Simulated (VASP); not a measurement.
**Pd: elastic constants with PBEsol**

The system is Pd.

```
Pd
1.0
     2.78367    0.00000    0.00000
    -1.39183    2.41072    0.00000
     0.00000    0.00000    4.62889
Pd
2
Direct
  0.33333 0.66667 0.25000
  0.66667 0.33333 0.75000
```

* Program: VASP 6.6.1
* Task: elastic constants
* Functional: PBEsol
* Potentials or basis: VASP PAW PBE potentials, release 64 (Pd)
* Cutoff: 600 eV
* k mesh: 8 × 8 × 5
* Occupations: fermi-dirac, width 0.05 eV
* Spin: no spin polarisation
* Dipole correction: no
* Ions in elastic constants: relaxed
* Further INCAR settings: ALGO = Normal; EDIFF = 1e-08; IBRION = 6; POTIM = 0.015; NSW = 1; ISIF = 3

| Item | Value |
| --- | --- |
| Voigt bulk modulus | 142 GPa |
| Highest phonon frequency at Γ | 195 cm⁻¹ |

Phonon frequencies in cm⁻¹ (negative: imaginary):
| q point | frequencies |
| --- | --- |
| (0.000, 0.000, 0.000) | 0 0 0 68 68 195 |

Elastic tensor in Voigt notation (GPa, in the Cartesian axes of the cell as first typed):
```
193 127 104   0   0   0
127 193 104   0   0   0
104 104 215   0   0   0
  0   0   0  30   0   0
  0   0   0   0  30   0
  0   0   0   0   0  33
```

Clamped-ion elastic tensor (GPa):
```
207 113 104   0   0   0
113 207 104   0   0   0
104 104 215   0   0   0
  0   0   0  30   0   0
  0   0   0   0  30   0
  0   0   0   0   0  47
```

It used 630 s of CPU time on 1 thread of AMD EPYC 7R13 Processor (Zen 3), with other jobs on the host.

Note on the elastic constants: the pressures along x, y and z are −11.0, −11.0 and −9.6 GPa, from the first "in kB" line of OUTCAR. By the convention of its IBRION = 6 tables, VASP leaves the pressure out of the nine constants of the upper-left block (C11, C12, …, C33). The slopes of stress against strain, which give the moduli and decide stability, include it. So each of those nine had the mean of the pressures along its two axes added, and the others, such as C44, are unchanged. For a stress that isn't hydrostatic this is approximate, and the constants may still be off by about 1.4 GPa. That makes C11 193 GPa in place of 204, and the Voigt bulk modulus 142 GPa in place of 152.

Caveat: the cell is under stress, which shifts elastic constants; the PAW data sets were made with another functional, which shifts forces and pressure a little.
